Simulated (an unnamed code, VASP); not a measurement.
## PtS2: VASP beside the unnamed code

The input INCAR:

```
PREC = Accurate
ENCUT = 520
EDIFF = 1E-6
ISMEAR = 0
SIGMA = 0.05
LREAL = False
LASPH = True
NELM = 80
ALGO = Normal
ISIF = 2
LWAVE = False
LCHARG = False
GGA = PE
IBRION = 2
NSW = 50
EDIFFG = -0.01
```

Contents of KPOINTS:

```
Automatic mesh
0
Gamma
  12 12 6
```

POSCAR

```
PtS2
1.0
    3.2737974130      0.0000000000      0.0000000000
   -1.6368987065      2.8351917265      0.0000000000
    0.0000000000      0.0000000000      7.1336045629
Pt S
1 2
Direct
    0.0000000000      0.0000000000      0.0000000000
    0.3333333333      0.6666666667      0.1889525212
    0.6666666667      0.3333333333      0.8110474788
```

Input for the unnamed code:

```yaml
crystal:
  lattice:
    - [3.273797413, 0.0, 0.0]
    - [-1.6368987065, 2.8351917265, 0.0]
    - [0.0, 0.0, 7.1336045629]
  atoms:
    - { symbol: Pt, position: [0.0, 0.0, 0.0] }
    - { symbol: S, position: [0.3333333333, 0.6666666667, 0.1889525212] }
    - { symbol: S, position: [0.6666666667, 0.3333333333, 0.8110474788] }
basis:
  ecutwfc: 420
kpoints:
  mp_grid: { grid: [12, 12, 6] }
hamiltonian:
  xc: pbe
  pseudopotentials: { kind: paw }
scf:
  occupations: { method: gaussian, width: 0.05 }
output:
  forces: true
  stress: true
  eigenvalues: true
relax:
  adjacent_minimum: "off"
  f_tol: 0.01
  max_steps: 30
```

Alike in both runs: task relaxation of the atoms; functional PBE; k mesh 12 × 12 × 6; occupations gaussian, width 0.05 eV; no spin polarisation.

|  | VASP | unnamed code |
| --- | --- | --- |
| version | VASP 6.6.1 | unnamed code |
| potentials or method | VASP PAW PBE potentials, release 64 (Pt, S) | scalar-relativistic, plane waves, PAW |
| plane-wave cutoff (eV) | 520 | 420 |
| valence electrons in the cell | 22 | 30 |

```tsv
	VASP	unnamed code	unnamed code less VASP
gap on the k mesh at the Fermi level, each at its own relaxed structure (eV)	1.10	1.09	-0.010
```

VASP's potentials hold 22 valence electrons a cell and the unnamed code's 30, so a difference there can come from the potentials and not from the codes. The unnamed code's warnings: stress scf threshold loose.

Spin-orbit coupling is off throughout.

Run times:

|  | VASP | unnamed code |
| --- | --- | --- |
| wall time | not given | 41 s |
| run on | 1 core | 1 thread |
| processor | Intel Xeon Platinum 8259CL (Skylake/Cascade Lake) | Arm Neoverse N1 |
| launch command | `mpirun -np 1 vasp_std > vasp.out` | `dft run input.yaml --threads 1 --pin off --max-ram 2048MiB --backend cpu --events-out ev --progress --plain --runs-dir out` |

Each run was timed once on a shared host, so it is rough. The unnamed code's time covers its whole relaxation, of 4 steps. The unnamed code was a development build. These times show the scale of the cost.
